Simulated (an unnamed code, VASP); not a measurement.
**LiNbO3: VASP beside the unnamed code**

```
CELL_PARAMETERS angstrom
2.56870 1.48304 4.62823
-2.56870 1.48304 4.62823
0.00000 -2.96608 4.62823
ATOMIC_POSITIONS crystal
Li 0.78217 0.78217 0.78217
Li 0.28217 0.28217 0.28217
Nb 0.50018 0.50018 0.50018
Nb 0.00018 0.00018 0.00018
O 0.60799 0.21964 0.86202
O 0.86202 0.60799 0.21964
O 0.10799 0.36202 0.71964
O 0.21964 0.86202 0.60799
O 0.71964 0.10799 0.36202
O 0.36202 0.71964 0.10799
```

Alike in both runs: task single point; functional r2SCAN; k mesh 6 × 6 × 6; no spin polarisation.

|  | VASP | unnamed code |
| --- | --- | --- |
| version | VASP 6.6.1 | unnamed code |
| potentials or method | VASP PAW PBE potentials, release 64 (Li_sv, Nb_sv, O) | plane waves, PAW |
| plane-wave cutoff (eV) | 520 | 500 |
| occupations | gaussian, width 0.01 eV | fixed |
| valence electrons in the cell | 68 | 68 |

```tsv
	VASP	unnamed code	unnamed code less VASP
gap on the k mesh at the Fermi level (eV)	4.03	4.04	+0.013
rms of the force components (eV/Å)	0.012	0.000	-0.0116
```

VASP's potentials were made for PBE, not for r2SCAN. Atom by atom the forces differ by 0.012 eV/Å (rms over components).

Noted on VASP's run: the cutoff is under 1.25 times that of the potentials, so the pressure is a little rough.

How long it took:

|  | VASP | unnamed code |
| --- | --- | --- |
| wall time | not given | 12 s |
| run on | 1 core | 2 threads |
| processor | AMD EPYC 7R13 | AMD EPYC 7R13 (Zen 3) |
| launch command | `mpirun -np 1 vasp_std > vasp.out` | `dft run input.yaml --threads 2 --pin off --max-ram 20275MiB --backend cpu --events-out ev --progress --plain --runs-dir out` |

Each run was timed once on a host shared with other jobs, which can slow it. A time includes anything else that the run computed. The unnamed code was a development build. These times show the scale of the cost.
